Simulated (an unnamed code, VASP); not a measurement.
# Two plane-wave programs on BN

```
CELL_PARAMETERS angstrom
4.12211 0.00000 0.00000
0.00000 4.12211 0.00000
0.00000 0.00000 3.31776
ATOMIC_POSITIONS crystal
B 0.24225 0.00000 0.50000
B 0.75775 0.00000 0.50000
B 0.00000 0.24225 0.50000
B 0.00000 0.75775 0.50000
N 0.50000 0.00000 0.78742
N 0.00000 0.50000 0.78742
N 0.50000 0.00000 0.21258
N 0.00000 0.50000 0.21258
```

Alike in both runs: task relaxation of cell and atoms; functional PBE; k mesh 4 × 4 × 6; occupations gaussian, width 0.1 eV; no spin polarisation.

|  | VASP | unnamed code |
| --- | --- | --- |
| version | VASP 6.6.1 | unnamed code |
| potentials or method | VASP PAW PBE potentials, release 64 (B, N), cutoff 600 eV | scalar-relativistic, plane waves, PAW |
| valence electrons in the cell | 32 | 32 |

The unnamed code gave:

```
gap on the k mesh at the Fermi level, each at its own relaxed structure (eV) : none
relaxed volume (Å³/atom)                                                     : 9.63
relaxed cell length with the largest relative difference (Å)                 : 4.771
```

Q: Which values does VASP return?

A: gap on the k mesh at the Fermi level, each at its own relaxed structure (eV): none; relaxed volume (Å³/atom): 9.58; relaxed cell length with the largest relative difference (Å): 4.759.

A gap of «none» marks a metal or a gap that the smearing closes.

The k mesh is coarse, so the values compare programs but aren't converged. Noted on VASP's run: the volume moved by over 15 %.

How long it took:

|  | VASP | unnamed code |
| --- | --- | --- |
| wall time | not given | 80 s |
| run on | 1 core | 1 thread |
| processor | Intel Xeon Platinum 8559C (Emerald Rapids) | Intel Xeon at 2.5 GHz (Skylake/Cascade Lake) |
| launch command | `mpirun -np 1 vasp_std > vasp.out` | `dft run input.yaml --threads 1 --pin off --max-ram 2560MiB --backend cpu --events-out ev --progress --plain --runs-dir out` |

Each time is that of a single run on a shared host, so it is rough. The unnamed code's time covers its whole relaxation, of 11 steps. The unnamed code was a development build. These times show the scale of the cost.
